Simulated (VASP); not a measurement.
# CdTe (P3_121) in VASP: settings compared

Aim: see how the results for CdTe move with the level of theory and the settings. Levels: PBE, r2SCAN. Tasks: single point, relaxation of cell and atoms.

Everything below comes from runs of VASP 6.6.1. Logs are shortened: lines on timing, memory, paths and dates and some standing lists are left out, and cuts for length are marked.

## Step 1: The cell of the first run

Symmetry: P3_121, No. 152, trigonal system. The conventional cell has a = 4.625 Å, b = 4.625 Å, c = 10.500 Å, α = 90.00°, β = 90.00°, γ = 120.00°. Within 3.8 Å of Cd (site symmetry 2) lie 4 Te at 2.89 to 2.91 Å. Te (site symmetry 2) has 4 Cd at 2.89 to 2.91 Å within 3.8 Å.

## Step 2: Single point, PBE

The input, INCAR:

```
SYSTEM = CdTe
PREC     = Accurate       ! precision mode
ENCUT    = 520            ! plane-wave cutoff, eV
EDIFF    = 1E-6           ! SCF threshold, eV
ISMEAR   = 0              ! smearing method
SIGMA    = 0.05           ! smearing width, eV
LREAL    = .False.        ! projectors in reciprocal space
LASPH    = .True.         ! aspherical terms in the spheres
NELM     = 100            ! most SCF steps
ALGO     = Normal         ! electronic algorithm
ISIF     = 2              ! what is computed and relaxed
LWAVE    = .False.        ! write WAVECAR
LCHARG   = .False.        ! write CHGCAR
GGA      = PE             ! functional
NBANDS   = 36             ! bands
```

The input, KPOINTS:

```
regular mesh
0
Gamma
  6 6 2
  0 0 0
```

The input, POSCAR:

```
CdTe
1.0
    4.6246684451      0.0000000000      0.0000000000
   -2.3123342226      4.0050803575      0.0000000000
    0.0000000000      0.0000000000     10.4999760000
Cd Te
3 3
Direct
    0.0000000000      0.4936270000      0.6666666667
    0.5063730000      0.5063730000      0.0000000000
    0.4936270000      0.0000000000      0.3333333333
    0.0000000000      0.4971230000      0.1666666667
    0.5028770000      0.5028770000      0.5000000000
    0.4971230000      0.0000000000      0.8333333333
```

Potentials or basis: VASP PAW PBE potentials, release 64 (Cd, Te).

Started as:

```
cat potpaw_PBE.64/Cd/POTCAR potpaw_PBE.64/Te/POTCAR > POTCAR
mpirun -np 1 vasp_std > vasp.out
```

OUTCAR:

```text
SYSTEM = CdTe
   PREC = Accurate
   ENCUT = 520
   EDIFF = 1E-6
   ISMEAR = 0
   LREAL = .False.
   LASPH = .True.
   NELM = 100
   ISIF = 2
   GGA = PE

 ion  position               nearest neighbor table
   1  0.000  0.494  0.667-   6 2.89   5 2.89   6 2.91   5 2.91
   2  0.506  0.506  0.000-   6 2.89   4 2.89   6 2.91   4 2.91
   3  0.494  0.000  0.333-   4 2.89   5 2.89   4 2.91   5 2.91
   4  0.000  0.497  0.167-   3 2.89   2 2.89   3 2.91   2 2.91
   5  0.503  0.503  0.500-   3 2.89   1 2.89   3 2.91   1 2.91
   6  0.497  0.000  0.833-   1 2.89   2 2.89   1 2.91   2 2.91

  LATTYP: Found a hexagonal cell.
 ALAT       =     4.6246684451
 C/A-ratio  =     2.2704278425

  Lattice vectors:

 A1 = (   4.6246684451,   0.0000000000,   0.0000000000)
 A2 = (  -2.3123342226,   4.0050803575,   0.0000000000)
 A3 = (   0.0000000000,   0.0000000000,  10.4999760000)

Analysis of symmetry for initial positions (statically):
=====================================================================
 Subroutine PRICEL returns:
 Original cell was already a primitive cell.

 Routine SETGRP: Setting up the symmetry group for a
 hexagonal supercell.

 Subroutine GETGRP returns: Found  6 space group operations
 (whereof  2 operations were pure point group operations)
 out of a pool of 24 trial point group operations.

The static configuration has the point symmetry C_2 .
 The point group associated with its full space group is D_3 .

Analysis of symmetry for dynamics (positions and initial velocities):
=====================================================================
 Subroutine PRICEL returns:
 Original cell was already a primitive cell.

 Routine SETGRP: Setting up the symmetry group for a
 hexagonal supercell.

 Subroutine GETGRP returns: Found  6 space group operations
 (whereof  2 operations were pure point group operations)
 out of a pool of 24 trial point group operations.

The dynamic configuration has the point symmetry C_2 .
 The point group associated with its full space group is D_3 .

 Subroutine INISYM returns: Found  6 space group operations
 (whereof  2 operations are pure point group operations),
 and found     1 'primitive' translations

----------------------------------------------------------------------------------------

                                     Primitive cell

  volume of cell :     194.4823

  direct lattice vectors                    reciprocal lattice vectors
     4.624668445  0.000000000  0.000000000     0.216231717  0.124841440  0.000000000
    -2.312334223  4.005080357  0.000000000     0.000000000  0.249682880  0.000000000
     0.000000000  0.000000000 10.499976000     0.000000000  0.000000000  0.095238313

  length of vectors
     4.624668445  4.624668445 10.499976000     0.249682880  0.249682880  0.095238313

  position of ions in fractional coordinates (direct lattice)
     0.000000000  0.493627000  0.666666667
     0.506373000  0.506373000  0.000000000
     0.493627000  0.000000000  0.333333333
     0.000000000  0.497123000  0.166666667
     0.502877000  0.502877000  0.500000000
     0.497123000  0.000000000  0.833333333

  ion indices of the primitive-cell ions
   primitive index   ion index
                 1           1
                 2           2
                 3           3
                 4           4
                 5           5
                 6           6

----------------------------------------------------------------------------------------

 KPOINTS: regular mesh

Automatic generation of k-mesh.
 Grid dimensions read from file:
 generate k-points for:    6    6    2

 Generating k-lattice:

  Cartesian coordinates                     Fractional coordinates (reciprocal lattice)
     0.036038620  0.020806907  0.000000000     0.166666667 -0.000000000  0.000000000
     0.000000000  0.041613813  0.000000000     0.000000000  0.166666667  0.000000000
     0.000000000  0.000000000  0.047619156     0.000000000  0.000000000  0.500000000

  Length of vectors
     0.041613813  0.041613813  0.047619156

  Shift w.r.t. Gamma in fractional coordinates (k-lattice)
     0.000000000  0.000000000  0.000000000

 Subroutine IBZKPT returns following result:
 ===========================================

 Found     14 irreducible k-points:

 Following reciprocal coordinates:
            Coordinates               Weight
  0.000000  0.000000  0.000000      1.000000
  0.166667 -0.000000  0.000000      6.000000
  0.333333  0.000000  0.000000      6.000000
  0.500000  0.000000  0.000000      3.000000
  0.166667  0.166667  0.000000      6.000000
  0.333333  0.166667  0.000000     12.000000
  0.333333  0.333333  0.000000      2.000000
  0.000000  0.000000  0.500000      1.000000
  0.166667 -0.000000  0.500000      6.000000
  0.333333  0.000000  0.500000      6.000000
  0.500000  0.000000  0.500000      3.000000
  0.166667  0.166667  0.500000      6.000000
  0.333333  0.166667  0.500000     12.000000
[... 35 lines left out ...]
   EFERMI_NEDOS =   21; number of points for ismear=-14 and -15
   IALGO  =     38    algorithm
   IMIX   =      4    mixing-type and parameters
     AMIX     =   0.40;   BMIX     =  1.00
     AMIX_MAG =   1.60;   BMIX_MAG =  1.00
  volume/ion in A,a.u.               =      32.41       218.74
  Fermi-wavevector in a.u.,A,eV,Ry     =   1.068020  2.018265 15.519712  1.140667
  Thomas-Fermi vector in A             =   2.203655
   LORBIT       =      0    0 simple, 1 ext, 2 COOP (PROOUT), +10 PAW based schemes
   GGA     = PE    functional components
   LHFCALC =     F    Hartree Fock is set to
   AEXX    =    0.0000 exact exchange contribution
   IVDW    =     0    specifies the selected vdW correction
   LEPSILON=     F    determine dielectric tensor
   LRPA    =     F    only Hartree local field effects (RPA)
 non-spin polarized calculation
 Gauss-broadening in eV      SIGMA  =   0.05
  energy-cutoff  :      520.00
  volume of cell :      194.48
 maximum number of plane-waves:      5265
 NGX is ok and might be reduce to    36
   NGX = 17   NGY = 17   NGZ = 39

 number of electron      53.9999995 magnetization

 Free energy of the ion-electron system (eV)
  ---------------------------------------------------
  ext. energy  EPLUGINS =         0.00000000
  ---------------------------------------------------
  free energy    TOTEN  =       -13.76315375 eV

  energy without entropy =      -13.76215740  energy(sigma->0) =      -13.76265558

 E-fermi :   2.8405     XC(G=0):  -8.9964

 val. band max:        2.8356878432   @ k =   0.0000   0.0000   0.0000
 cond. band min:       3.9039875731   @ k =   0.3333   0.3333   0.0000
 fundamental gap:      1.0682997300
 Fermi energy:         2.8404659297

 k-point     1 :       0.0000    0.0000    0.0000
  band No.  band energies     occupation
      1      -8.4345      2.00000
      2      -7.8458      2.00000
      3      -7.8458      2.00000
      4      -5.5939      2.00000
      5      -5.5939      2.00000
      6      -5.4585      2.00000
[... 28 lines left out ...]
     35       8.7857      0.00000
     36       9.0560      0.00000

 k-point     2 :       0.1667   -0.0000    0.0000
  band No.  band energies     occupation
      1      -8.3202      2.00000
      2      -7.8230      2.00000
      3      -7.8108      2.00000
      4      -5.5685      2.00000
      5      -5.5648      2.00000
      6      -5.4613      2.00000
[... 28 lines left out ...]
     35       8.1677      0.00000
     36       8.6222      0.00000

 k-point     3 :       0.3333    0.0000    0.0000
  band No.  band energies     occupation
      1      -8.0540      2.00000
      2      -7.7806      2.00000
      3      -7.7603      2.00000
      4      -5.5299      2.00000
      5      -5.5229      2.00000
      6      -5.4894      2.00000
[... 28 lines left out ...]
     35       8.7054      0.00000
     36       9.0433      0.00000
[... 352 lines left out ...]
 k-point    13 :       0.3333    0.1667    0.5000
  band No.  band energies     occupation
      1      -7.8543      2.00000
      2      -7.8333      2.00000
      3      -7.7170      2.00000
      4      -5.5569      2.00000
      5      -5.4639      2.00000
      6      -5.4577      2.00000
[... 28 lines left out ...]
     35       8.3522      0.00000
     36       9.2500      0.00000

 k-point    14 :       0.3333    0.3333    0.5000
  band No.  band energies     occupation
      1      -7.7707      2.00000
      2      -7.7707      2.00000
      3      -7.7639      2.00000
      4      -5.5773      2.00000
      5      -5.4310      2.00000
      6      -5.4310      2.00000
[... 28 lines left out ...]
     35       8.9602      0.00000
     36       9.1320      0.00000

------------------------ aborting loop because EDIFF is reached ----------------------------------------

  FORCE on cell =-STRESS in cart. coord.  units (eV):
  Direction    XX          YY          ZZ          XY          YZ          ZX
  --------------------------------------------------------------------------------------
  -------------------------------------------------------------------------------------
  Total       -0.0594255     -0.0594255     -0.0039997      0.0000000      0.0000000      0.0000000
  in kB       -0.4895567     -0.4895567     -0.0329503      0.0000000      0.0000000      0.0000000
  external PRESSURE =      -0.3373546 kB  Pullay stress =       0.0000000 kB

 VOLUME and BASIS-vectors are now :
 -----------------------------------------------------------------------------
  energy-cutoff  :      520.00
  volume of cell :      194.48
      direct lattice vectors                 reciprocal lattice vectors
     4.624668445  0.000000000  0.000000000     0.216231717  0.124841440  0.000000000
    -2.312334223  4.005080357  0.000000000     0.000000000  0.249682880  0.000000000
     0.000000000  0.000000000 10.499976000     0.000000000  0.000000000  0.095238313

 POSITION                                       TOTAL-FORCE (eV/Angst)
 -----------------------------------------------------------------------------------
     -1.14143      1.97702      6.99998        -0.000951      0.001648     -0.000000
      1.17090      2.02806      0.00000        -0.000951     -0.001648     -0.000000
      2.28286      0.00000      3.49999         0.001903      0.000000      0.000000
     -1.14951      1.99102      1.75000        -0.001523      0.002638     -0.000000
      1.16282      2.01406      5.24999        -0.001523     -0.002638     -0.000000
      2.29903      0.00000      8.74998         0.003046      0.000000     -0.000000
 -----------------------------------------------------------------------------------
    total drift:                                0.000001      0.000002      0.000000

  FREE ENERGIE OF THE ION-ELECTRON SYSTEM (eV)
  ---------------------------------------------------
  free  energy   TOTEN  =       -13.7631537545 eV

  energy  without entropy=      -13.7621574000  energy(sigma->0) =      -13.76265558
```

It took 66 s on 1 thread of Intel Xeon Platinum 8488C (Sapphire Rapids), shared host; peak memory 0.34 GiB.

What came out:

```yaml
Free_energy: -13.7632 eV
Pressure: 0.0 GPa
Largest_force: 0.003 eV/Å
Band_gap_on_the_k_mesh: zero (filled and empty bands touch)
```

Forces in eV/Å, atoms in the order of the input:
```
Cd  -0.001  0.002  0.000
Cd  -0.001 -0.002  0.000
Cd   0.002  0.000  0.000
Te  -0.002  0.003  0.000
Te  -0.002 -0.003  0.000
Te   0.003  0.000  0.000
```

Levels at points of the mesh, in eV from the Fermi level:
| k point | band 24 | band 25 | band 26 | band 27 | band 28 | band 29 | band 30 | band 31 |
| --- | --- | --- | --- | --- | --- | --- | --- | --- |
| (0.00, 0.00, 0.00) | -0.54 | -0.54 | -0.37 | -0.04 | 0.00 | 2.45 | 2.45 | 4.01 |
| (0.50, 0.00, 0.00) | -1.49 | -1.30 | -1.05 | -0.98 | 1.62 | 1.74 | 2.40 | 2.99 |
| (0.00, 0.00, 0.50) | -0.56 | -0.45 | -0.45 | -0.01 | 1.67 | 1.67 | 2.60 | 3.45 |
| (0.50, 0.00, 0.50) | -1.45 | -1.41 | -1.16 | -0.93 | 1.22 | 2.24 | 2.78 | 3.06 |

Caveat: spin-orbit coupling is left out, which moves the levels of the heavy elements.

## Step 3: Relaxation of cell and atoms, PBE

The input, INCAR:

```
  PREC = Accurate
  ENCUT = 600
  EDIFF = 1E-6
  ISMEAR = 0
  SIGMA = 0.05
  LREAL = False
  LASPH = True
  NELM = 100
  ALGO = Normal
  ISIF = 3
  LWAVE = False
  LCHARG = False
  GGA = PE
  IBRION = 2
  NSW = 80
  EDIFFG = -0.03
```

The input, KPOINTS:

```
regular mesh
0
Gamma
  6 6 2
```

The input, POSCAR:

```
CdTe
1.0
    4.6246684451      0.0000000000      0.0000000000
   -2.3123342226      4.0050803575      0.0000000000
    0.0000000000      0.0000000000     10.4999760000
Cd Te
3 3
Direct
    0.0000000000      0.4936270000      0.6666666700
    0.5063730000      0.5063730000      0.0000000000
    0.4936270000      0.0000000000      0.3333333300
    0.0000000000      0.4971230000      0.1666666700
    0.5028770000      0.5028770000      0.5000000000
    0.4971230000      0.0000000000      0.8333333300
```

Potentials or basis: VASP PAW PBE potentials, release 64 (Cd, Te).

Started as:

```
cat potpaw_PBE.64/Cd/POTCAR potpaw_PBE.64/Te/POTCAR > POTCAR
mpirun -np 1 vasp_std > vasp.out
```

Wall time 90 s (1 thread of Intel Xeon Platinum 8488C (Sapphire Rapids), shared host); peak memory 0.38 GiB.

It converged, with:

| Property | Result |
| --- | --- |
| Free energy | -13.7623 eV |
| Pressure after relaxing | -0.1 GPa |
| Largest force after relaxing | 0.003 eV/Å |
| Band gap on the k mesh | zero (filled and empty bands touch) |

Forces on the atoms (eV/Å):
```
Cd  -0.001  0.002  0.000
Cd  -0.001 -0.002  0.000
Cd   0.002  0.000  0.000
Te  -0.002  0.003  0.000
Te  -0.002 -0.003  0.000
Te   0.003  0.000  0.000
```

Final structure:
```
Cd Te
1.0
     4.62467    0.00000    0.00000
    -2.31233    4.00508    0.00000
     0.00000    0.00000   10.49998
Cd Te
3 3
Direct
  0.00000 0.49363 0.66667
  0.50637 0.50637 0.00000
  0.49363 0.00000 0.33333
  0.00000 0.49712 0.16667
  0.50288 0.50288 0.50000
  0.49712 0.00000 0.83333
```

Levels at points of the mesh, in eV from the Fermi level:
```csv
k point,band 24,band 25,band 26,band 27,band 28,band 29,band 30,band 31
"(0.00, 0.00, 0.00)",-0.54,-0.54,-0.37,-0.04,0.00,2.45,2.45,4.01
"(0.50, 0.00, 0.00)",-1.49,-1.30,-1.05,-0.98,1.62,1.74,2.40,2.99
"(0.00, 0.00, 0.50)",-0.56,-0.45,-0.45,-0.01,1.67,1.67,2.60,3.45
"(0.50, 0.00, 0.50)",-1.45,-1.41,-1.16,-0.93,1.22,2.24,2.78,3.06
```

Caveat: the relaxation stopped at its first step, so nothing moved; spin-orbit coupling is left out, which moves the levels of the heavy elements.

## Step 4: Single point, r2SCAN (volume scaled by 0.960)

The input, POSCAR:

```
CdTe
1.0
    4.4863798649      0.0000000000      0.0000000000
   -2.2431899324      3.8853189340      0.0000000000
    0.0000000000      0.0000000000     10.3766942749
Cd Te
3 3
Direct
    0.0000000000      0.4945464073      0.6666666667
    0.5054535927      0.5054535927      0.0000000000
    0.4945464073      0.0000000000      0.3333333333
    0.0000000000      0.4971690926      0.1666666667
    0.5028309074      0.5028309074      0.5000000000
    0.4971690926      0.0000000000      0.8333333333
```

The input, INCAR.step1:

```
SYSTEM = CdTe
  PREC = Accurate
  ENCUT = 520
  ISMEAR = 0
  SIGMA = 0.05
  LREAL = .False.
  LASPH = .True.
  NELM = 100
  NBANDS = 36
  GGA = PE
  ALGO = Normal
  EDIFF = 1E-4
  LWAVE = .True.
  LCHARG = .False.
```

The input, INCAR.step2:

```
SYSTEM = CdTe
  PREC = Accurate
  ENCUT = 520
  EDIFF = 1E-6
  ISMEAR = 0
  SIGMA = 0.05
  LREAL = .False.
  LASPH = .True.
  NELM = 100
  ALGO = Normal
  ISIF = 2
  LWAVE = .False.
  LCHARG = .True.
  METAGGA = R2SCAN
  LMIXTAU = .True.
  LELF = .True.
  LVHAR = .True.
  NBANDS = 36
  ISTART = 1
```

The input, KPOINTS:

```
regular mesh
0
Gamma
  8 8 4
  0 0 0
```

Started as:

```
cat potpaw_PBE.64/Cd/POTCAR potpaw_PBE.64/Te/POTCAR > POTCAR
cp INCAR.step1 INCAR
mpirun -np 1 vasp_std > vasp.out
cp INCAR.step2 INCAR
mpirun -np 1 vasp_std > vasp.out
```

Wall time 8.1 min (1 thread of Intel Xeon Platinum 8488C (Sapphire Rapids), shared host); peak memory 0.47 GiB.

It converged, with:

| Item | Value |
| --- | --- |
| Free energy | -139.2936 eV |
| Pressure | 2.2 GPa |
| Band gap on the k mesh | 0.72 eV, indirect (least direct gap 0.92 eV) |

Forces in eV/Å, atoms in the order of the input:
```
Cd   0.000  0.000  0.000
Cd   0.000  0.000  0.000
Cd   0.000  0.000  0.000
Te   0.001 -0.002  0.000
Te   0.001  0.002  0.000
Te  -0.003  0.000  0.000
```

Levels at points of the mesh, in eV from the valence-band top:
| k point | band 25 | band 26 | band 27 | band 28 | band 29 | band 30 |
| --- | --- | --- | --- | --- | --- | --- |
| (0.00, 0.00, 0.00) | -0.61 | -0.48 | -0.20 | 0.72 | 2.98 | 2.98 |
| (0.50, 0.00, 0.00) | -1.61 | -1.25 | -1.19 | 1.77 | 2.17 | 2.79 |
| (0.00, 0.00, 0.50) | -0.56 | -0.56 | 0.00 | 2.25 | 2.25 | 3.04 |
| (0.50, 0.00, 0.50) | -1.64 | -1.38 | -1.13 | 1.58 | 2.55 | 3.05 |

Caveat: the PAW data sets were made with another functional, which shifts forces and pressure a little; spin-orbit coupling is left out, which moves the levels of the heavy elements. A k mesh can miss the band edges.

## Step 5: Overview

```csv
task,level,cell,k mesh,cutoff (eV),gap on the mesh (eV),pressure (GPa)
single point,PBE,"a = 4.625, b = 4.625, c = 10.500 Å, angles 90.0, 90.0, 120.0°, 6 atoms",6 × 6 × 2,520,none,0.0
relaxation of cell and atoms,PBE,"relaxed from a = 4.625, b = 4.625, c = 10.500 Å, angles 90.0, 90.0, 120.0°, 6 atoms",6 × 6 × 2,600,none,-0.1
single point,r2SCAN,"a = 4.486, b = 4.486, c = 10.377 Å, angles 90.0, 90.0, 120.0°, 6 atoms",8 × 8 × 4,520,0.72,2.2
```

Alike in all rows: potentials or basis VASP PAW PBE potentials, release 64 (Cd, Te); no spin polarisation; smearing gaussian 0.05 eV.

Caveats: spin-orbit coupling is left out, which moves the levels of the heavy elements; the relaxation stopped at its first step, so nothing moved (some runs); the PAW data sets were made with another functional, which shifts forces and pressure a little (some runs).

Total energies depend on the potentials used, so only differences within one code and one set of settings carry meaning.
